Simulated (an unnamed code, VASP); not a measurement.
# One calculation of Nb, two programs

```
Nb
1.0
    -1.62311    1.62311    1.62311
     1.62311   -1.62311    1.62311
     1.62311    1.62311   -1.62311
Nb
1
Direct
  0.00000 0.00000 0.00000
```

Alike in both runs: task single point; functional LDA; k mesh 14 × 14 × 14; no spin polarisation.

|  | VASP | unnamed code |
| --- | --- | --- |
| version | VASP 6.6.1 | unnamed code |
| potentials or method | VASP PAW LDA potentials, release 64 (Nb_sv), cutoff 520 eV | plane waves (420 eV) with PAW, scalar-relativistic |
| occupations | methfessel-paxton of order 1, width 0.01 eV | cold, width 0.01 eV |
| valence electrons in the cell | 13 | 13 |

```csv
,VASP,unnamed code,unnamed code less VASP
pressure (GPa),-0.1,0.0,+0.15
```

LDA's correlation is that of Perdew and Zunger in VASP and of Perdew and Wang (1992) in the unnamed code.

Time and hardware:

|  | VASP | unnamed code |
| --- | --- | --- |
| wall time | not given | 0.58 s |
| run on | 1 core | 2 threads |
| processor | Intel Xeon 6975P-C (Granite Rapids) | Arm Neoverse V2 |
| launch command | `mpirun -np 1 vasp_std > vasp.out` | `dft run input.yaml --threads 2 --pin off --max-ram 5120MiB --backend cpu --events-out ev --progress --plain --runs-dir out` |

Each time is that of a single run on a host shared with other jobs, which can slow it. A time includes anything else that the run computed. The unnamed code was a development build.
